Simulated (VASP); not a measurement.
Write the native input for VASP 6.6.1 that does the following.

- Task: electric field gradients
- Functional: PBE
- Potentials or basis: VASP PAW PBE potentials, release 64 (Mg, Se)
- Cutoff: 520 eV
- k mesh: 7 × 7 × 4
- Occupations: fermi-dirac, width 0.01 eV
- Spin: no spin polarisation
- Dipole correction: no
- Further INCAR settings: ALGO = Normal; EDIFF = 1e-08; NBANDS = 16

The structure of MgSe lies in POSCAR:

```
MgSe
1.0
    4.1352906406      0.0000000000      0.0000000000
   -2.0676453203      3.5812667468      0.0000000000
    0.0000000000      0.0000000000      6.6775620933
Mg Se
2 2
Direct
    0.6666666667      0.3333333333      0.4983122400
    0.3333333333      0.6666666667      0.9983122400
    0.6666666667      0.3333333333      0.8766877600
    0.3333333333      0.6666666667      0.3766877600
```

The input as run:

INCAR

```
  ALGO = Normal
  EDIFF = 1E-8
  ENCUT = 520
  GGA = PE
  GGA_COMPAT = False
  ISIF = 2
  ISMEAR = -1
  LASPH = True
  LCHARG = False
  LEFG = True
  LREAL = False
  LWAVE = False
  NBANDS = 16
  NELM = 120
  PREC = Accurate
  SIGMA = 0.01
```

KPOINTS

```
k-points
0
Gamma
  7 7 4
```

Potentials or basis: VASP PAW PBE potentials, release 64 (Mg, Se).

Run with:

```sh
$ cat potpaw_PBE.64/Mg/POTCAR potpaw_PBE.64/Se/POTCAR > POTCAR
$ mpirun -np 1 vasp_std > vasp.out
```

It gave:

- Pressure: 4.6 GPa
- Largest force: 0.018 eV/Å
- Band gap on the k mesh: 2.94 eV
- Largest electric field gradient by atom: Mg +0.9; Se -0.4 V/Å²

Caveat: the cell stands under pressure; without QUAD_EFG the Cq values of the log hold for a quadrupole moment of 1 mb, not for the nuclei.

Wall time 18 s on 1 thread of Intel(R) Xeon(R) 6975P-C (Granite Rapids), on a shared host, peak memory 0.23 GiB.
